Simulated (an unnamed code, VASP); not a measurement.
## CaHOs2: VASP beside the unnamed code

INCAR

```
SYSTEM = CaHOs2
  PREC = Accurate
  ENCUT = 600
  EDIFF = 1E-7
  ISMEAR = 0
  SIGMA = 0.1
  LREAL = .FALSE.
  LASPH = .TRUE.
  NELM = 100
  ALGO = Normal
  ISIF = 3
  LWAVE = .FALSE.
  LCHARG = .FALSE.
  GGA = PE
  IBRION = 2
  NSW = 90
  EDIFFG = -0.04
```

The input KPOINTS:

```
Automatic mesh
0
G
  6 6 4
  0 0 0
```

Contents of POSCAR:

```
CaHOs2
1.0
    3.2962608700      0.0000000000      0.0000000000
    0.0000000000      3.2962608700      0.0000000000
    0.0000000000      0.0000000000      4.6537219700
Ca H Os
1 1 2
Direct
    0.5000000000      0.5000000000      0.5000000000
    0.0000000000      0.0000000000      0.0000000000
    0.0000000000      0.0000000000      0.5000000000
    0.5000000000      0.5000000000      0.0000000000
```

Input for the unnamed code:

```yaml
crystal:
  lattice:
    - [3.29626087, 0.0, 0.0]
    - [0.0, 3.29626087, 0.0]
    - [0.0, 0.0, 4.65372197]
  atoms:
    - { symbol: Ca, position: [0.5, 0.5, 0.5] }
    - { symbol: H, position: [0.0, 0.0, 0.0] }
    - { symbol: Os, position: [0.0, 0.0, 0.5] }
    - { symbol: Os, position: [0.5, 0.5, 0.0] }
basis:
  ecutwfc: 420
kpoints:
  mp_grid: { grid: [6, 6, 4] }
hamiltonian:
  xc: pbe
scf:
  occupations: { method: gaussian, width: 0.1 }
  lower_state_search: "off"
output:
  forces: true
  stress: true
  eigenvalues: true
relax:
  adjacent_minimum: "off"
  f_tol: 0.04
  max_steps: 70
  cell: { stress_tol: 0.4 }
```

Change from the starting cell: species swapped into the HfZrC2 type (P4/mmm, No. 123).

Alike in both runs: task relaxation of cell and atoms; functional PBE; k mesh 6 × 6 × 4; occupations gaussian, width 0.1 eV; no spin polarisation.

```csv
,VASP,unnamed code
version,VASP 6.6.1,unnamed code
potentials or method,"VASP PAW PBE potentials, release 64 (Ca_sv, H, Os), cutoff 600 eV","scalar-relativistic, plane waves, PAW"
valence electrons in the cell,27,43
```

|  | VASP | unnamed code | unnamed code less VASP |
| --- | --- | --- | --- |
| gap on the k mesh at the Fermi level, each at its own relaxed structure (eV) | none | none | - |
| relaxed volume (Å³/atom) | 16.49 | 16.38 | -0.108 |
| relaxed cell length with the largest relative difference (Å) | 5.033 | 5.021 | -0.0127 |

A gap of «none» marks a metal or a gap that the smearing closes. VASP's potentials hold 27 valence electrons a cell and the unnamed code's 43, so a difference there can come from the potentials and not from the codes.

Spin-orbit coupling is off throughout. Noted on VASP's run: the volume moved by over 15 %.

Run times:

|  | VASP | unnamed code |
| --- | --- | --- |
| wall time | not given | 15 s |
| run on | 1 core | 1 thread |
| processor | Intel Xeon 6975P-C (Granite Rapids) | Intel Xeon Platinum 8488C (Sapphire Rapids) |
| launch command | `mpirun -np 1 vasp_std > vasp.out` | `dft run input.yaml --threads 1 --pin off --max-ram 2048MiB --backend cpu --events-out ev --progress --plain --runs-dir out` |

Each time is that of a single run on a host shared with other jobs, which can slow it. The unnamed code's time covers its whole relaxation, of 8 steps. The unnamed code was a development build. These times show the scale of the cost.
